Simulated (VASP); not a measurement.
# Cu16Cl in VASP: relaxation of the atoms with PBE

Aim: the relaxation of the atoms of Cu16Cl with PBE.

Everything below comes from runs of VASP 6.6.1. Logs are shortened: lines on timing, memory, paths and dates and some standing lists are left out, and cuts for length are marked.

## (1) The cell of the first run

The cell holds a slab with vacuum, 17 atoms: a = 5.133 Å, b = 5.133 Å, c = 25.287 Å, α = 90.00°, β = 90.00°, γ = 120.00°.

## (2) Relaxation of the atoms, PBE

INCAR reads:

```
SYSTEM = Cu16Cl
ALGO     = Normal         ! electronic algorithm
DIPOL    = 0.5 0.5 0.472
EDIFF    = 1E-7           ! SCF threshold, eV
EDIFFG   = -0.03          ! ionic threshold
ENCUT    = 520            ! plane-wave cutoff, eV
GGA      = PE             ! functional
IBRION   = 2              ! ionic algorithm
IDIPOL   = 3            
ISIF     = 2              ! what is computed and relaxed
ISMEAR   = 0              ! smearing method
LASPH    = .TRUE.         ! aspherical terms in the spheres
LCHARG   = .FALSE.        ! write CHGCAR
LDIPOL   = .TRUE.       
LREAL    = Auto         
LUSENCCL = .FALSE.      
LWAVE    = .FALSE.        ! write WAVECAR
NELM     = 80             ! most SCF steps
NSW      = 90             ! ionic steps
PREC     = Accurate       ! precision mode
SIGMA    = 0.1            ! smearing width, eV
```

KPOINTS reads:

```
k-points
0
G
  6 6 1
  0 0 0
```

POSCAR reads:

```
Cu16Cl
1.0
    5.1332392107      0.0000000000      0.0000000000
   -2.5666196053      4.4455155601      0.0000000000
    0.0000000000      0.0000000000     25.2869083969
Cu Cl
16 1
Selective dynamics
Direct
    0.3333333333      0.1666666667      0.3361423178  F F F
    0.3333333333      0.6666666667      0.3361423178  F F F
    0.8333333333      0.1666666667      0.3361423178  F F F
    0.8333333333      0.6666666667      0.3361423178  F F F
    0.6666666667      0.3333333333      0.4190166693  F F F
    0.6666666667      0.8333333333      0.4190166693  F F F
    0.1666666667      0.3333333333      0.4190166693  F F F
    0.1666666667      0.8333333333      0.4190166693  F F F
    0.0000000000      0.5000000000      0.5006798491  T T T
    0.0000000000      0.0000000000      0.5006798491  T T T
    0.5000000000      0.5000000000      0.5006798491  T T T
    0.5000000000      0.0000000000      0.5006798491  T T T
    0.3333333333      0.6666666667      0.5823943372  T T T
    0.3333333333      0.1666666667      0.5823943372  T T T
    0.8333333333      0.6666666667      0.5823943372  T T T
    0.8333333333      0.1666666667      0.5823943372  T T T
    0.3333333333      0.6666666667      0.6749323400  T T T
```

Potentials or basis: VASP PAW PBE potentials, release 64 (Cu, Cl).

Run with:

```
$ cat potpaw_PBE.64/Cu/POTCAR potpaw_PBE.64/Cl/POTCAR > POTCAR
$ mpirun -np 1 vasp_std > vasp.out
```

OUTCAR:

```text
SYSTEM = Cu16Cl
   EDIFF = 1E-7
   EDIFFG = -0.03
   ENCUT = 520
   GGA = PE
   IBRION = 2
   ISIF = 2
   ISMEAR = 0
   LASPH = .TRUE.
   LREAL = Auto
   NELM = 80
   NSW = 90
   PREC = Accurate

 ion  position               nearest neighbor table
   1  0.333  0.167  0.336-   2 2.57   2 2.57   4 2.57   4 2.57   3 2.57   3 2.57   7 2.57   8 2.57
                             5 2.57
   2  0.333  0.667  0.336-   1 2.57   1 2.57   3 2.57   3 2.57   4 2.57   4 2.57   8 2.57   7 2.57
                             6 2.57
   3  0.833  0.167  0.336-   4 2.57   4 2.57   2 2.57   2 2.57   1 2.57   1 2.57   5 2.57   6 2.57
                             7 2.57
   4  0.833  0.667  0.336-   3 2.57   3 2.57   1 2.57   1 2.57   2 2.57   2 2.57   6 2.57   5 2.57
                             8 2.57
   5  0.667  0.333  0.419-  12 2.54   9 2.54  11 2.54   6 2.57   6 2.57   8 2.57   8 2.57   7 2.57
                             7 2.57   3 2.57   4 2.57   1 2.57
   6  0.667  0.833  0.419-  11 2.54  10 2.54  12 2.54   5 2.57   5 2.57   7 2.57   7 2.57   8 2.57
                             8 2.57   4 2.57   3 2.57   2 2.57
   7  0.167  0.333  0.419-  10 2.54  11 2.54   9 2.54   8 2.57   8 2.57   6 2.57   6 2.57   5 2.57
                             5 2.57   1 2.57   2 2.57   3 2.57
   8  0.167  0.833  0.419-   9 2.54  12 2.54  10 2.54   7 2.57   7 2.57   5 2.57   5 2.57   6 2.57
                             6 2.57   2 2.57   1 2.57   4 2.57
   9  0.000  0.500  0.501-   8 2.54   5 2.54   7 2.54  16 2.54  13 2.54  15 2.54  10 2.57  10 2.57
                            12 2.57  12 2.57  11 2.57  11 2.57
  10  0.000  0.000  0.501-   7 2.54   6 2.54   8 2.54  15 2.54  14 2.54  16 2.54   9 2.57   9 2.57
                            11 2.57  11 2.57  12 2.57  12 2.57
  11  0.500  0.500  0.501-   6 2.54   7 2.54   5 2.54  14 2.54  15 2.54  13 2.54  12 2.57  12 2.57
                            10 2.57  10 2.57   9 2.57   9 2.57
  12  0.500  0.000  0.501-   5 2.54   8 2.54   6 2.54  13 2.54  16 2.54  14 2.54  11 2.57  11 2.57
                             9 2.57   9 2.57  10 2.57  10 2.57
  13  0.333  0.667  0.582-  17 2.34  12 2.54   9 2.54  11 2.54  14 2.57  14 2.57  16 2.57  16 2.57
                            15 2.57  15 2.57
  14  0.333  0.167  0.582-  11 2.54  10 2.54  12 2.54  13 2.57  13 2.57  15 2.57  15 2.57  16 2.57
                            16 2.57
  15  0.833  0.667  0.582-  10 2.54  11 2.54   9 2.54  16 2.57  16 2.57  14 2.57  14 2.57  13 2.57
                            13 2.57
  16  0.833  0.167  0.582-   9 2.54  12 2.54  10 2.54  15 2.57  15 2.57  13 2.57  13 2.57  14 2.57
                            14 2.57
  17  0.333  0.667  0.675-  13 2.34

  LATTYP: Found a hexagonal cell.
 ALAT       =     5.1332392107
 C/A-ratio  =     4.9261114394

  Lattice vectors:

 A1 = (   5.1332392107,   0.0000000000,   0.0000000000)
 A2 = (  -2.5666196053,   4.4455155601,   0.0000000000)
 A3 = (   0.0000000000,   0.0000000000,  25.2869083969)

Analysis of symmetry for initial positions (statically):
=====================================================================
 Subroutine PRICEL returns:
 Original cell was already a primitive cell.

 Routine SETGRP: Setting up the symmetry group for a
 hexagonal supercell.

 Subroutine GETGRP returns: Found  6 space group operations
 (whereof  6 operations were pure point group operations)
 out of a pool of 24 trial point group operations.

The static configuration has the point symmetry C_3v.

Analysis of symmetry for dynamics (positions and initial velocities):
=====================================================================
 Subroutine PRICEL returns:
 Original cell was already a primitive cell.

 Routine SETGRP: Setting up the symmetry group for a
 hexagonal supercell.

 Subroutine GETGRP returns: Found  6 space group operations
 (whereof  6 operations were pure point group operations)
 out of a pool of 24 trial point group operations.

The dynamic configuration has the point symmetry C_3v.

Analysis of constrained symmetry for selective dynamics:
=====================================================================
 Subroutine PRICEL returns:
 Original cell was already a primitive cell.

 Routine SETGRP: Setting up the symmetry group for a
 hexagonal supercell.

 Subroutine GETGRP returns: Found  6 space group operations
 (whereof  6 operations were pure point group operations)
 out of a pool of 24 trial point group operations.

The constrained configuration has the point symmetry C_3v.

 Subroutine INISYM returns: Found  6 space group operations
[... 73 lines left out ...]

  Shift w.r.t. Gamma in fractional coordinates (k-lattice)
     0.000000000  0.000000000  0.000000000

 Subroutine IBZKPT returns following result:
 ===========================================

 Found      7 irreducible k-points:

 Following reciprocal coordinates:
            Coordinates               Weight
  0.000000  0.000000  0.000000      1.000000
  0.166667  0.000000  0.000000      6.000000
  0.333333  0.000000  0.000000      6.000000
  0.500000  0.000000  0.000000      3.000000
  0.166667  0.166667  0.000000      6.000000
  0.333333  0.166667  0.000000     12.000000
  0.333333  0.333333  0.000000      2.000000
   k-points           NKPTS =      7   k-points in BZ     NKDIM =      7   number of bands    NBANDS=    109
   number of dos      NEDOS =    301   number of ions     NIONS =     17
   total plane-waves  NPLWV = 307200
   dimension x,y,z NGX =    40 NGY =   40 NGZ =  192
   dimension x,y,z NGXF=    80 NGYF=   80 NGZF=  384
   ions per type =              16   1
   NGX,Y,Z   is equivalent  to a cutoff of  12.95, 12.95, 12.62 a.u.
   NGXF,Y,Z  is equivalent  to a cutoff of  25.91, 25.91, 25.25 a.u.
 SYSTEM =  Cu16Cl
   PREC   = accura    normal or accurate (medium, high low for compatibility)
   ISTART =      0    job   : 0-new  1-cont  2-samecut
   ICHARG =      2    charge: 1-file 2-atom 10-const
   ISPIN  =      1    spin polarized calculation?
   LNONCOLLINEAR =      F non collinear calculations
   LSORBIT =      F    spin-orbit coupling
   LASPH  =      T    aspherical Exc in radial PAW
   ENCUT  =  520.0 eV  38.22 Ry    6.18 a.u.   9.54  9.54 47.02*2*pi/ulx,y,z
   NELM   =     80;   NELMIN=  2; NELMDL= -5     # of ELM steps
   EDIFF  = 0.1E-06   stopping-criterion for ELM
   LREAL  =      T    real-space projection
   EDIFFG = -.3E-01   stopping-criterion for IOM
   NSW    =     90    number of steps for IOM
   IBRION =      2    ionic relax: 0-MD 1-quasi-New 2-CG
   NFREE  =      1    steps in history (QN), initial steepest desc. (CG)
   ISIF   =      2    stress and relaxation
   ISYM   =      2    0-nonsym 1-usesym 2-fastsym
   POTIM  = 0.5000    time-step for ionic-motion
   TEBEG  =    0.0;   TEEND  =   0.0 temperature during run
   PSTRESS=    0.0 pullay stress
   NELECT =     183.0000    total number of electrons
   NUPDOWN=      -1.0000    fix difference up-down
   EMIN   =  10.00;   EMAX   =-10.00  energy-range for DOS
   EFERMI =   0.00;   METHOD = LEGACY
   ISMEAR =     0;   SIGMA  =   0.10  broadening in eV -4-tet -1-fermi 0-gaus
   EFERMI_NEDOS =   21; number of points for ismear=-14 and -15
   IALGO  =     38    algorithm
   IMIX   =      4    mixing-type and parameters
     AMIX     =   0.40;   BMIX     =  1.00
     AMIX_MAG =   1.60;   BMIX_MAG =  1.00
  volume/ion in A,a.u.               =      33.94       229.06
  Fermi-wavevector in a.u.,A,eV,Ry     =   1.116406  2.109701 16.957782  1.246362
  Thomas-Fermi vector in A             =   2.253019
   LORBIT       =      0    0 simple, 1 ext, 2 COOP (PROOUT), +10 PAW based schemes
   GGA     = PE    functional components
   LHFCALC =     F    Hartree Fock is set to
   AEXX    =    0.0000 exact exchange contribution
   IVDW    =     0    specifies the selected vdW correction
   LEPSILON=     F    determine dielectric tensor
   LRPA    =     F    only Hartree local field effects (RPA)
 conjugate gradient relaxation of ions
 non-spin polarized calculation
 Gauss-broadening in eV      SIGMA  =   0.10
  energy-cutoff  :      520.00
  volume of cell :      577.04
 maximum number of plane-waves:     15635
 NGX is ok and might be reduce to    40

 dipolmoment           0.000000      0.000000     -0.268599 electrons x Angstroem

--------------------------------------- Ionic step        1  -------------------------------------------

 number of electron     183.0000026 magnetization

 Free energy of the ion-electron system (eV)
  ---------------------------------------------------
  ext. energy  EPLUGINS =         0.00000000
  ---------------------------------------------------
  free energy    TOTEN  =       -59.02052702 eV

  energy without entropy =      -58.96567636  energy(sigma->0) =      -58.99310169

------------------------ aborting loop because EDIFF is reached ----------------------------------------

  FORCE on cell =-STRESS in cart. coord.  units (eV):
  Direction    XX          YY          ZZ          XY          YZ          ZX
  --------------------------------------------------------------------------------------
  -------------------------------------------------------------------------------------
  Total       -2.8267395     -2.8267395     -2.5538083     -0.0000000     -0.0000000     -0.0000000
  in kB       -7.8485060     -7.8485060     -7.0907063     -0.0000000     -0.0000000     -0.0000000
  external PRESSURE =      -7.5959061 kB  Pullay stress =       0.0000000 kB
[... 344 lines left out ...]
--------------------------------------- Ionic step        8  -------------------------------------------

 number of electron     182.9999996 magnetization

 dipolmoment           0.000000      0.000000      0.181554 electrons x Angstroem

 Free energy of the ion-electron system (eV)
  ---------------------------------------------------
  ext. energy  EPLUGINS =         0.00000000
  ---------------------------------------------------
  free energy    TOTEN  =       -59.13110298 eV

  energy without entropy =      -59.07770418  energy(sigma->0) =      -59.10440358

 E-fermi :  -0.9283     XC(G=0):  -5.2490

 val. band max:       -0.9294780608   @ k =   0.3333   0.0000   0.0000
 cond. band min:      -0.9252775923   @ k =   0.3333   0.3333   0.0000
 fundamental gap:      0.0042004684
 Fermi energy:        -0.9282854053

 k-point     1 :       0.0000    0.0000    0.0000
  band No.  band energies     occupation
      1     -15.3606      2.00000
      2      -9.6580      2.00000
      3      -8.3927      2.00000
      4      -6.7541      2.00000
      5      -5.9061      2.00000
      6      -5.6438      2.00000
[... 731 lines left out ...]
    102       3.5746      0.00000
    103       3.5881      0.00000
 [bands above 103 left out]

------------------------ aborting loop because EDIFF is reached ----------------------------------------

 vacuum level on the upper side and lower side of the slab       (xc-potential included)         0.696        -0.714

  FORCE on cell =-STRESS in cart. coord.  units (eV):
  Direction    XX          YY          ZZ          XY          YZ          ZX
  --------------------------------------------------------------------------------------
  -------------------------------------------------------------------------------------
  Total       -2.8857624     -2.8857624     -0.4899711     -0.0000000     -0.0000000      0.0000000
  in kB       -8.0123845     -8.0123845     -1.3604159     -0.0000000     -0.0000000      0.0000000
  external PRESSURE =      -5.7950617 kB  Pullay stress =       0.0000000 kB
[... 32 lines left out ...]
  FREE ENERGIE OF THE ION-ELECTRON SYSTEM (eV)
  ---------------------------------------------------
  free  energy   TOTEN  =       -59.1311029788 eV

  energy  without entropy=      -59.0777041777  energy(sigma->0) =      -59.10440358

 reached required accuracy - stopping structural energy minimisation

 vacuum level on the upper side and lower side of the slab         5.381         3.941
```

Wall time 27 min (1 × NVIDIA H100 80GB with 1 thread of AMD EPYC 7R13 (Zen 3), shared host); peak memory 1.7 GiB.

Results:

```yaml
Free_energy: -59.1311 eV
Energy_gained_by_relaxing: 6.5 meV/atom
Ionic_steps: 8
Band_gap_on_the_k_mesh: zero (an odd number of electrons rules out a gap without spin polarisation)
```

The path:
```
step  energy change (eV)  largest force on free atoms (eV/Å)  pressure (GPa)
   1              0.0000                              1.1595           -0.76
   2             -0.0884                              0.5809           -0.69
   3             -0.1063                              0.1372           -0.60
   4             -0.1063                              0.1363           -0.61
   5             -0.1093                              0.0688           -0.59
   6             -0.1103                              0.0331           -0.58
   7             -0.1103                              0.0309           -0.58
   8             -0.1106                              0.0226           -0.58
```

Final structure:
```
CELL_PARAMETERS angstrom
5.13324 0.00000 0.00000
-2.56662 4.44552 0.00000
0.00000 0.00000 25.28691
ATOMIC_POSITIONS crystal
Cu 0.33333 0.16667 0.33614
Cu 0.33333 0.66667 0.33614
Cu 0.83333 0.16667 0.33614
Cu 0.83333 0.66667 0.33614
Cu 0.66667 0.33333 0.41902
Cu 0.66667 0.83333 0.41902
Cu 0.16667 0.33333 0.41902
Cu 0.16667 0.83333 0.41902
Cu 0.00199 0.50100 0.50145
Cu 0.00000 0.00000 0.50128
Cu 0.49900 0.50100 0.50145
Cu 0.49900 0.99800 0.50145
Cu 0.33333 0.66667 0.58518
Cu 0.33335 0.16668 0.58250
Cu 0.83332 0.66665 0.58250
Cu 0.83332 0.16668 0.58250
Cl 0.33333 0.66667 0.67092
```

With open d or f shells a metallic result of PBE can be an artefact of self-interaction; +U or a hybrid may open a gap.
